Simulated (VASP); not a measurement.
# Ir (P-3m1) in VASP: notebook

Runs on Ir. Level: PBE. Tasks: single point.

All numbers are computed with VASP 6.6.1; they aren't measurements. Logs are shortened: lines on timing, memory, paths and dates and some standing lists are left out, and cuts for length are marked.

## 1. The cell of the first run

Symmetry: P-3m1, No. 164, trigonal system. Conventional cell: a = 2.737 Å, b = 2.737 Å, c = 11.177 Å, α = 90.00°, β = 90.00°, γ = 120.00°. Ir (site symmetry 3m) has 12 Ir at 2.73 to 2.76 Å within 3.6 Å. Within 3.6 Å of Ir (site symmetry 3m) lie 12 Ir at 2.73 to 2.74 Å. Ir (site symmetry -3m) has 12 Ir at 2.73 to 2.74 Å within 3.6 Å.

## 2. Single point, PBE

The input, INCAR:

```
SYSTEM = Ir
PREC = Accurate
ENCUT = 400
EDIFF = 1E-6
ISMEAR = 1
SIGMA = 0.1
LREAL = .FALSE.
LASPH = .TRUE.
NELM = 120
ALGO = Normal
ISIF = 2
LWAVE = .FALSE.
LCHARG = .FALSE.
GGA = PE
NBANDS = 30
GGA_COMPAT = .FALSE.
```

The input, KPOINTS:

```
regular mesh
0
G
  21 21 7
  0 0 0
```

The input, POSCAR:

```
Ir
1.0
    2.7365936796      0.0000000000      0.0000000000
   -1.3682968398      2.3699596464      0.0000000000
    0.0000000000      0.0000000000     11.1771213629
Ir
5
Direct
    0.0000000000      0.0000000000      0.0010729805
    0.3333333333      0.6666666667      0.2005677709
    0.6666666667      0.3333333333      0.4000000724
    0.0000000000      0.0000000000      0.5994323738
    0.3333333333      0.6666666667      0.7989271642
```

Potentials or basis: VASP PAW PBE potentials, release 64 (Ir).

On the command line:

```bash
$ cat potpaw_PBE.64/Ir/POTCAR > POTCAR
$ mpirun -np 1 vasp_std > vasp.out
```

OUTCAR:

```text
SYSTEM = Ir
   PREC = Accurate
   ENCUT = 400
   EDIFF = 1E-6
   ISMEAR = 1
   LREAL = .FALSE.
   LASPH = .TRUE.
   NELM = 120
   ISIF = 2
   GGA = PE

 ion  position               nearest neighbor table
   1  0.000  0.000  0.001-   2 2.73   2 2.73   2 2.73   5 2.76   5 2.76   5 2.76
   2  0.333  0.667  0.201-   3 2.73   3 2.73   3 2.73   1 2.73   1 2.73   1 2.73
   3  0.667  0.333  0.400-   4 2.73   4 2.73   4 2.73   2 2.73   2 2.73   2 2.73
   4  0.000  0.000  0.599-   3 2.73   3 2.73   3 2.73   5 2.73   5 2.73   5 2.73
   5  0.333  0.667  0.799-   4 2.73   4 2.73   4 2.73   1 2.76   1 2.76   1 2.76

  LATTYP: Found a hexagonal cell.
 ALAT       =     2.7365936796
 C/A-ratio  =     4.0843189277

  Lattice vectors:

 A1 = (   2.7365936796,   0.0000000000,   0.0000000000)
 A2 = (  -1.3682968398,   2.3699596464,   0.0000000000)
 A3 = (   0.0000000000,   0.0000000000,  11.1771213629)

Analysis of symmetry for initial positions (statically):
=====================================================================
 Subroutine PRICEL returns:
 Original cell was already a primitive cell.

 Routine SETGRP: Setting up the symmetry group for a
 hexagonal supercell.

 Subroutine GETGRP returns: Found 12 space group operations
 (whereof  6 operations were pure point group operations)
 out of a pool of 24 trial point group operations.

The static configuration has the point symmetry C_3v.
 The point group associated with its full space group is D_3d.

Analysis of symmetry for dynamics (positions and initial velocities):
=====================================================================
 Subroutine PRICEL returns:
 Original cell was already a primitive cell.

 Routine SETGRP: Setting up the symmetry group for a
 hexagonal supercell.

 Subroutine GETGRP returns: Found 12 space group operations
 (whereof  6 operations were pure point group operations)
 out of a pool of 24 trial point group operations.

The dynamic configuration has the point symmetry C_3v.
 The point group associated with its full space group is D_3d.

 Subroutine INISYM returns: Found 12 space group operations
 (whereof  6 operations are pure point group operations),
 and found     1 'primitive' translations

----------------------------------------------------------------------------------------

                                     Primitive cell

  volume of cell :      72.4905

[... 95 lines left out ...]
   LREAL  =      F    real-space projection
   EDIFFG = 0.1E-04   stopping-criterion for IOM
   NSW    =      0    number of steps for IOM
   IBRION =     -1    ionic relax: 0-MD 1-quasi-New 2-CG
   NFREE  =      0    steps in history (QN), initial steepest desc. (CG)
   ISIF   =      2    stress and relaxation
   ISYM   =      2    0-nonsym 1-usesym 2-fastsym
   POTIM  = 0.5000    time-step for ionic-motion
   TEBEG  =    0.0;   TEEND  =   0.0 temperature during run
   PSTRESS=    0.0 pullay stress
   NELECT =      45.0000    total number of electrons
   NUPDOWN=      -1.0000    fix difference up-down
   EMIN   =  10.00;   EMAX   =-10.00  energy-range for DOS
   EFERMI =   0.00;   METHOD = LEGACY
   ISMEAR =     1;   SIGMA  =   0.10  broadening in eV -4-tet -1-fermi 0-gaus
   EFERMI_NEDOS =   21; number of points for ismear=-14 and -15
   IALGO  =     38    algorithm
   IMIX   =      4    mixing-type and parameters
     AMIX     =   0.40;   BMIX     =  1.00
     AMIX_MAG =   1.60;   BMIX_MAG =  1.00
  volume/ion in A,a.u.               =      14.50        97.84
  Fermi-wavevector in a.u.,A,eV,Ry     =   1.396535  2.639069 26.535591  1.950311
  Thomas-Fermi vector in A             =   2.519880
   LORBIT       =      0    0 simple, 1 ext, 2 COOP (PROOUT), +10 PAW based schemes
   GGA     = PE    functional components
   LHFCALC =     F    Hartree Fock is set to
   AEXX    =    0.0000 exact exchange contribution
   IVDW    =     0    specifies the selected vdW correction
   LEPSILON=     F    determine dielectric tensor
   LRPA    =     F    only Hartree local field effects (RPA)
 non-spin polarized calculation
 Methfessel and Paxton  Order N= 1 SIGMA  =   0.10
  energy-cutoff  :      400.00
  volume of cell :       72.49
 maximum number of plane-waves:      1351
 NGX is ok and might be reduce to    18
   NGX =  9   NGY =  9   NGZ = 37

 number of electron      45.0000004 magnetization

 Free energy of the ion-electron system (eV)
  ---------------------------------------------------
  ext. energy  EPLUGINS =         0.00000000
  ---------------------------------------------------
  free energy    TOTEN  =       -44.10368798 eV

  energy without entropy =      -44.10431834  energy(sigma->0) =      -44.10389810

 E-fermi :  10.0209     XC(G=0): -13.8432

 val. band max:       10.0187043699   @ k =   0.1905   0.1429   0.4286
 cond. band min:      10.0209677356   @ k =   0.1905   0.1905   0.2857
 fundamental gap:      0.0022633656
 Fermi energy:        10.0208854042

 k-point     1 :       0.0000    0.0000    0.0000
  band No.  band energies     occupation
      1      -0.8713      2.00000
      2       0.6556      2.00000
      3       0.6820      2.00000
      4       2.1337      2.00000
      5       2.1339      2.00000
      6       5.6927      2.00000
[... 781 lines left out ...]
     29      13.5392      0.00000
     30      13.6893      0.00000

 [... further k-points ...]

------------------------ aborting loop because EDIFF is reached ----------------------------------------

  FORCE on cell =-STRESS in cart. coord.  units (eV):
  Direction    XX          YY          ZZ          XY          YZ          ZX
  --------------------------------------------------------------------------------------
  -------------------------------------------------------------------------------------
  Total        0.5758514      0.5758514      0.3462261      0.0000000      0.0000000     -0.0000000
  in kB       12.7274027     12.7274027      7.6522500      0.0000000      0.0000000     -0.0000000
  external PRESSURE =      11.0356852 kB  Pullay stress =       0.0000000 kB

 VOLUME and BASIS-vectors are now :
 -----------------------------------------------------------------------------
  energy-cutoff  :      400.00
  volume of cell :       72.49
      direct lattice vectors                 reciprocal lattice vectors
     2.736593680  0.000000000  0.000000000     0.365417785  0.210974056  0.000000000
    -1.368296840  2.369959646  0.000000000     0.000000000  0.421948113  0.000000000
     0.000000000  0.000000000 11.177121363     0.000000000  0.000000000  0.089468475

 POSITION                                       TOTAL-FORCE (eV/Angst)
 -----------------------------------------------------------------------------------
      0.00000      0.00000      0.01199         0.000000     -0.000000     -0.005284
     -0.00000      1.57997      2.24177         0.000000      0.000000     -0.001441
      1.36830      0.78999      4.47085        -0.000000      0.000000      0.000000
      0.00000      0.00000      6.69993        -0.000000     -0.000000      0.001441
     -0.00000      1.57997      8.92971         0.000000      0.000000      0.005284
 -----------------------------------------------------------------------------------
    total drift:                                0.000000     -0.000000     -0.000000

  FREE ENERGIE OF THE ION-ELECTRON SYSTEM (eV)
  ---------------------------------------------------
  free  energy   TOTEN  =       -44.1036879804 eV

  energy  without entropy=      -44.1043183424  energy(sigma->0) =      -44.10389810
```

OSZICAR:

```text
N       E                     dE             d eps       ncg     rms          rms(c)
DAV:   1     0.413347712623E+03    0.41335E+03   -0.16797E+04 18260   0.120E+03
DAV:   2    -0.235602609483E+02   -0.43691E+03   -0.41378E+03 18426   0.419E+02
DAV:   3    -0.461702972075E+02   -0.22610E+02   -0.20570E+02 21916   0.980E+01
DAV:   4    -0.468963880883E+02   -0.72609E+00   -0.71869E+00 19904   0.185E+01
DAV:   5    -0.469149392772E+02   -0.18551E-01   -0.18535E-01 21278   0.239E+00    0.320E+01
DAV:   6    -0.445644193716E+02    0.23505E+01   -0.41930E+00 19816   0.187E+01    0.132E+01
DAV:   7    -0.448399343091E+02   -0.27551E+00   -0.47241E+00 24296   0.198E+01    0.997E+00
DAV:   8    -0.441220536405E+02    0.71788E+00   -0.29003E+00 24394   0.168E+01    0.240E+00
DAV:   9    -0.441132500647E+02    0.88036E-02   -0.11512E-01 24294   0.285E+00    0.950E-01
DAV:  10    -0.441090720127E+02    0.41781E-02   -0.62557E-02 25740   0.318E+00    0.656E-01
DAV:  11    -0.441038236733E+02    0.52483E-02   -0.19814E-02 25508   0.177E+00    0.255E-01
DAV:  12    -0.441037353395E+02    0.88334E-04   -0.12916E-03 19844   0.286E-01    0.147E-01
DAV:  13    -0.441036924412E+02    0.42898E-04   -0.28169E-04 23896   0.198E-01    0.288E-02
DAV:  14    -0.441036888828E+02    0.35585E-05   -0.37643E-05 20470   0.632E-02    0.929E-03
DAV:  15    -0.441036879804E+02    0.90236E-06   -0.33674E-06 14160   0.155E-02
   1 F= -.44103688E+02 E0= -.44103898E+02  d E =0.630362E-03
```

stdout:

```text
POSCAR found type information on POSCAR Ir
 POSCAR found :  1 types and       5 ions
 scaLAPACK will be used
 LDA part: xc-table for (Slater+PW92), standard interpolation
 POSCAR, INCAR and KPOINTS ok, starting setup
 FFT: planning ... GRIDC
 FFT: planning ... GRID_SOFT
 FFT: planning ... GRID
 WAVECAR not read
 entering main loop
```

Wall time 6.7 min (1 thread of Oxide Virtual Turin-like, shared host); peak memory 0.38 GiB.

Results:

| Quantity | Value |
| --- | --- |
| Free energy | -44.1037 eV |
| Pressure | 1.1 GPa |
| Largest force | 0.005 eV/Å |
| Band gap on the k mesh | zero (an odd number of electrons rules out a gap without spin polarisation) |

Forces on the atoms (eV/Å):
```
Ir   0.000  0.000 -0.005
Ir   0.000  0.000 -0.001
Ir   0.000  0.000  0.000
Ir   0.000  0.000  0.001
Ir   0.000  0.000  0.005
```

Caveat: spin-orbit coupling is left out, which moves the levels of the heavy elements.

## 3. Single point, PBE

The input, INCAR:

```
PREC = Accurate
ENCUT = 400
EDIFF = 1E-6
ISMEAR = 1
SIGMA = 0.1
LREAL = F
LASPH = T
NELM = 120
ALGO = Normal
ISIF = 2
LWAVE = F
LCHARG = T
GGA = PE
LELF = T
LVHAR = T
NBANDS = 30
GGA_COMPAT = F
```

The input, KPOINTS:

```
regular mesh
0
Gamma
  21 21 7
```

The input, POSCAR:

```
Ir
1.0
    2.7365937106      0.0000000000      0.0000000000
   -1.3682968553      2.3699596196      0.0000000000
    0.0000000000      0.0000000000     11.1720952523
Ir
5
Direct
    0.0000000000      0.0000000000      0.0000000000
    0.3333330000      0.6666670000      0.2000000724
    0.6666670000      0.3333330000      0.4000000543
    0.0000000000      0.0000000000      0.6000001266
    0.3333330000      0.6666670000      0.8000001085
```

Potentials or basis: VASP PAW PBE potentials, release 64 (Ir).

On the command line:

```bash
$ cat potpaw_PBE.64/Ir/POTCAR > POTCAR
$ mpirun -np 1 vasp_std > vasp.out
```

Wall time 6.7 min (1 thread of Oxide Virtual Turin-like, shared host); peak memory 0.38 GiB.

It converged, with:

* Free energy: -44.1007 eV
* Pressure: 1.2 GPa
* Largest force: 0.219 eV/Å
* Band gap on the k mesh: zero (an odd number of electrons rules out a gap without spin polarisation)

Forces in eV/Å, atoms in the order of the input:
```
Ir   0.000  0.000  0.219
Ir   0.000  0.000  0.041
Ir   0.000  0.000  0.000
Ir   0.000  0.000 -0.041
Ir   0.000  0.000 -0.219
```

Stress tensor (GPa, compression positive):
```
1.41 0.00 0.00
0.00 1.41 0.00
0.00 0.00 0.85
```

Levels at points of the mesh, in eV from the Fermi level:
| k point | band 18 | band 19 | band 20 | band 21 | band 22 | band 23 | band 24 | band 25 | band 26 | band 27 |
| --- | --- | --- | --- | --- | --- | --- | --- | --- | --- | --- |
| (0.00, 0.00, 0.00) | -3.30 | -2.12 | -2.10 | -1.63 | -1.63 | -1.09 | -1.09 | -1.01 | -1.01 | 0.18 |

Caveat: spin-orbit coupling is left out, which moves the levels of the heavy elements.
